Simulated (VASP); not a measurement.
# Y2Sn in VASP: single point with PBE

Aim: the single point of Y2Sn with PBE.

All numbers are computed with VASP 6.6.1; they aren't measurements. Logs are shortened: lines on timing, memory, paths and dates and some standing lists are left out, and cuts for length are marked.

## Step 1: The cell of the first run

The typed cell holds 6 atoms: a = 5.481 Å, b = 5.481 Å, c = 6.881 Å, α = 90.00°, β = 90.00°, γ = 120.00°.

## Step 2: Single point, PBE

Contents of POSCAR:

```
Y2Sn
1.0
    5.4808750000      0.0000000000      0.0000000000
   -2.7404380000      4.7465790000      0.0000000000
    0.0000000000      0.0000000000      6.8807120000
Sn Y
2 4
Direct
    0.3333000000      0.6667000000      0.2500000000
    0.6666000000      0.3333000000      0.7500000000
    0.3333000000      0.6667000000      0.7500000000
    0.6666000000      0.3333000000      0.2500000000
    0.0000000000      0.0000000000      0.0000000000
    0.0000000000      0.0000000000      0.5000000000
```

Contents of INCAR.step1:

```
SYSTEM = Y2Sn
  PREC = Accurate
  ENCUT = 400
  EDIFF = 1E-6
  ISMEAR = 0
  SIGMA = 0.0187
  LREAL = .False.
  LASPH = .True.
  NELM = 120
  ALGO = Normal
  ISIF = 2
  LWAVE = .False.
  LCHARG = .True.
  LMAXMIX = 4
  GGA = PE
  NBANDS = 45
  GGA_COMPAT = .False.
  NEDOS = 2001
  LORBIT = 11
```

Contents of KPOINTS.step1:

```
regular mesh
0
Gamma
  6 6 4
  0 0 0
```

Contents of INCAR.step2:

```
SYSTEM = Y2Sn
  PREC = Accurate
  ENCUT = 400
  EDIFF = 1E-6
  ISMEAR = -5
  SIGMA = 0.0187
  LREAL = .False.
  LASPH = .True.
  NELM = 120
  ALGO = Normal
  ISIF = 2
  LWAVE = .False.
  LCHARG = .False.
  LMAXMIX = 4
  GGA = PE
  LORBIT = 11
  NBANDS = 45
  NEDOS = 2001
  ICHARG = 11
  GGA_COMPAT = .False.
```

Contents of KPOINTS.step2:

```
regular mesh
0
Gamma
  9 9 6
  0 0 0
```

Potentials or basis: VASP PAW PBE potentials, release 64 (Sn_d, Y_sv).

Command:

```sh
$ cat potpaw_PBE.64/Sn_d/POTCAR potpaw_PBE.64/Y_sv/POTCAR > POTCAR
$ cp INCAR.step1 INCAR
$ cp KPOINTS.step1 KPOINTS
$ mpirun -np 1 vasp_std > vasp.out
$ cp INCAR.step2 INCAR
$ cp KPOINTS.step2 KPOINTS
$ mpirun -np 1 vasp_std > vasp.out
```

OUTCAR:

```text
SYSTEM = Y2Sn
   PREC = Accurate
   ENCUT = 400
   EDIFF = 1E-6
   ISMEAR = -5
   LREAL = .False.
   LASPH = .True.
   NELM = 120
   ISIF = 2
   GGA = PE
   LORBIT = 11
   ICHARG = 11

 ion  position               nearest neighbor table
   1  0.333  0.667  0.250-   4 3.16   4 3.16   4 3.16   3 3.44   3 3.44   5 3.60   6 3.60   6 3.60
                             5 3.60   6 3.60   5 3.60
   2  0.667  0.333  0.750-   3 3.16   3 3.16   3 3.16   4 3.44   4 3.44   5 3.60   6 3.60   5 3.60
                             6 3.60   5 3.60   6 3.60
   3  0.333  0.667  0.750-   2 3.16   2 3.16   2 3.16   1 3.44   1 3.44   5 3.60   6 3.60   6 3.60
                             5 3.60   6 3.60   5 3.60
   4  0.667  0.333  0.250-   1 3.16   1 3.16   1 3.16   2 3.44   2 3.44   5 3.60   6 3.60   5 3.60
                             6 3.60   5 3.60   6 3.60
   5  0.000  0.000  0.000-   6 3.44   6 3.44   2 3.60   4 3.60   1 3.60   3 3.60   1 3.60   3 3.60
                             2 3.60   4 3.60   2 3.60   4 3.60   1 3.60   3 3.60
   6  0.000  0.000  0.500-   5 3.44   5 3.44   2 3.60   4 3.60   1 3.60   3 3.60   1 3.60   3 3.60
                             2 3.60   4 3.60   2 3.60   4 3.60   1 3.60   3 3.60

  LATTYP: Found a hexagonal cell.
 ALAT       =     5.4808750000
 C/A-ratio  =     1.2554039273

  Lattice vectors:

 A1 = (   5.4808750000,   0.0000000000,   0.0000000000)
 A2 = (  -2.7404380000,   4.7465790000,   0.0000000000)
 A3 = (   0.0000000000,   0.0000000000,   6.8807120000)

Analysis of symmetry for initial positions (statically):
=====================================================================
 Subroutine PRICEL returns:
 Original cell was already a primitive cell.

 Routine SETGRP: Setting up the symmetry group for a
 hexagonal supercell.

 Subroutine GETGRP returns: Found  4 space group operations
 (whereof  2 operations were pure point group operations)
 out of a pool of 24 trial point group operations.

The static configuration has the point symmetry C_2 .
 The point group associated with its full space group is C_2v.

Analysis of symmetry for dynamics (positions and initial velocities):
=====================================================================
 Subroutine PRICEL returns:
 Original cell was already a primitive cell.

 Routine SETGRP: Setting up the symmetry group for a
 hexagonal supercell.

 Subroutine GETGRP returns: Found  4 space group operations
 (whereof  2 operations were pure point group operations)
 out of a pool of 24 trial point group operations.

The dynamic configuration has the point symmetry C_2 .
 The point group associated with its full space group is C_2v.

[... 125 lines left out ...]
   IALGO  =     38    algorithm
   IMIX   =      4    mixing-type and parameters
     AMIX     =   0.40;   BMIX     =  1.00
     AMIX_MAG =   1.60;   BMIX_MAG =  1.00
  volume/ion in A,a.u.               =      29.83       201.33
  Fermi-wavevector in a.u.,A,eV,Ry     =   1.208456  2.283652 19.869499  1.460367
  Thomas-Fermi vector in A             =   2.344064
   LORBIT       =     11    0 simple, 1 ext, 2 COOP (PROOUT), +10 PAW based schemes
   GGA     = PE    functional components
   LHFCALC =     F    Hartree Fock is set to
   AEXX    =    0.0000 exact exchange contribution
   IVDW    =     0    specifies the selected vdW correction
   LEPSILON=     F    determine dielectric tensor
   LRPA    =     F    only Hartree local field effects (RPA)
 non-spin polarized calculation
 Fermi weights with tetrahedron method with Bloechl corrections
  energy-cutoff  :      400.00
  volume of cell :      179.00
 maximum number of plane-waves:      3274

 number of electron      72.0000018 magnetization

 Free energy of the ion-electron system (eV)
  ---------------------------------------------------
  ext. energy  EPLUGINS =         0.00000000
  ---------------------------------------------------
  free energy    TOTEN  =       -36.70565182 eV

  energy without entropy =      -36.70565182  energy(sigma->0) =      -36.70565182

 E-fermi :   4.8775     XC(G=0):  -9.8337

 val. band max:        4.9010808256   @ k =  -0.2222   0.1111   0.5000
 cond. band min:       4.7472821294   @ k =   0.0000   0.0000   0.1667
 fundamental gap:     -0.1537986962
 Fermi energy:         4.8775038516

 k-point     1 :       0.0000    0.0000    0.0000
  band No.  band energies     occupation
      1     -38.1313      2.00000
      2     -38.1076      2.00000
      3     -38.0674      2.00000
      4     -38.0542      2.00000
      5     -18.2753      2.00000
      6     -18.2452      2.00000
[... 1141 lines left out ...]
     44       7.0064      0.00000
     45       7.3173      0.00000

 [... further k-points ...]

------------------------ aborting loop because EDIFF is reached ----------------------------------------

  FORCE on cell =-STRESS in cart. coord.  units (eV):
  Direction    XX          YY          ZZ          XY          YZ          ZX
  --------------------------------------------------------------------------------------
  -------------------------------------------------------------------------------------
  Total       -3.0372292     -3.0687701     -4.9777167      0.0000003      0.0000000      0.0000000
  in kB      -27.1846762    -27.4669820    -44.5529807      0.0000029      0.0000000      0.0000000
  external PRESSURE =     -33.0682130 kB  Pullay stress =       0.0000000 kB

 VOLUME and BASIS-vectors are now :
 -----------------------------------------------------------------------------
  energy-cutoff  :      400.00
  volume of cell :      179.00
      direct lattice vectors                 reciprocal lattice vectors
     5.480875000  0.000000000  0.000000000     0.182452619  0.105339043  0.000000000
    -2.740438000  4.746579000  0.000000000     0.000000000  0.210678048  0.000000000
     0.000000000  0.000000000  6.880712000     0.000000000  0.000000000  0.145333797

 POSITION                                       TOTAL-FORCE (eV/Angst)
 -----------------------------------------------------------------------------------
     -0.00027      3.16454      1.72018        -0.012220      0.000747     -0.000000
      2.74016      1.58203      5.16053        -0.012220     -0.000747      0.000000
     -0.00027      3.16454      5.16053        -0.005801     -0.000381      0.000000
      2.74016      1.58203      1.72018        -0.005801      0.000381      0.000000
      0.00000      0.00000      0.00000         0.018020      0.000000      0.000000
      0.00000      0.00000      3.44036         0.018020      0.000000      0.000000
 -----------------------------------------------------------------------------------
    total drift:                               -0.001422      0.000000      0.000000

  FREE ENERGIE OF THE ION-ELECTRON SYSTEM (eV)
  ---------------------------------------------------
  free  energy   TOTEN  =       -36.7056518227 eV

  energy  without entropy=      -36.7056518227  energy(sigma->0) =      -36.70565182

 total charge

# of ion       s       p       d       f       tot
--------------------------------------------------
    1        1.126   1.233   9.950   0.000  12.309
    2        1.126   1.233   9.950   0.000  12.309
    3        2.207   6.273   0.946   0.013   9.439
    4        2.207   6.273   0.946   0.013   9.439
    5        2.219   6.190   0.953   0.011   9.372
    6        2.219   6.190   0.953   0.011   9.372
--------------------------------------------------
tot         11.104  27.391  23.697   0.049  62.241
```

OSZICAR.step1:

```text
N       E                     dE             d eps       ncg     rms          rms(c)
DAV:   1     0.616989240835E+03    0.61699E+03   -0.30326E+04  3548   0.160E+03
DAV:   2     0.439449435815E+02   -0.57304E+03   -0.56017E+03  3568   0.464E+02
DAV:   3    -0.310403515318E+02   -0.74985E+02   -0.73179E+02  4772   0.143E+02
DAV:   4    -0.381980356744E+02   -0.71577E+01   -0.70310E+01  5588   0.374E+01
DAV:   5    -0.384931058522E+02   -0.29507E+00   -0.29326E+00  5314   0.690E+00    0.426E+01
DAV:   6    -0.368320094728E+02    0.16611E+01   -0.35727E+00  5259   0.227E+01    0.294E+01
DAV:   7    -0.368362184445E+02   -0.42090E-02   -0.53655E+00  4269   0.100E+01    0.467E+00
DAV:   8    -0.366901952781E+02    0.14602E+00   -0.11033E+00  4316   0.397E+00    0.148E+00
DAV:   9    -0.366876817921E+02    0.25135E-02   -0.83864E-02  4756   0.153E+00    0.619E-01
DAV:  10    -0.366865411648E+02    0.11406E-02   -0.73455E-03  5263   0.568E-01    0.207E-01
DAV:  11    -0.366866263197E+02   -0.85155E-04   -0.18268E-03  5020   0.188E-01    0.810E-02
DAV:  12    -0.366866072918E+02    0.19028E-04   -0.13828E-04  5083   0.774E-02    0.309E-02
DAV:  13    -0.366866101289E+02   -0.28371E-05   -0.33270E-05  5124   0.305E-02    0.110E-02
DAV:  14    -0.366866112444E+02   -0.11155E-05   -0.25851E-06  3454   0.961E-03    0.460E-03
DAV:  15    -0.366866116004E+02   -0.35598E-06   -0.80001E-07  2396   0.654E-03
   1 F= -.36686612E+02 E0= -.36684985E+02  d E =-.325398E-02
```

It took 13 min on 1 thread of Intel Xeon 8259CL, shared host; peak memory 0.56 GiB.

What came out:

* Valence electrons inside the program's atomic spheres: Sn 12.31; Y 9.44, 9.37 (each value once)

Caveat: spin-orbit coupling is left out, which moves the levels of the heavy elements.
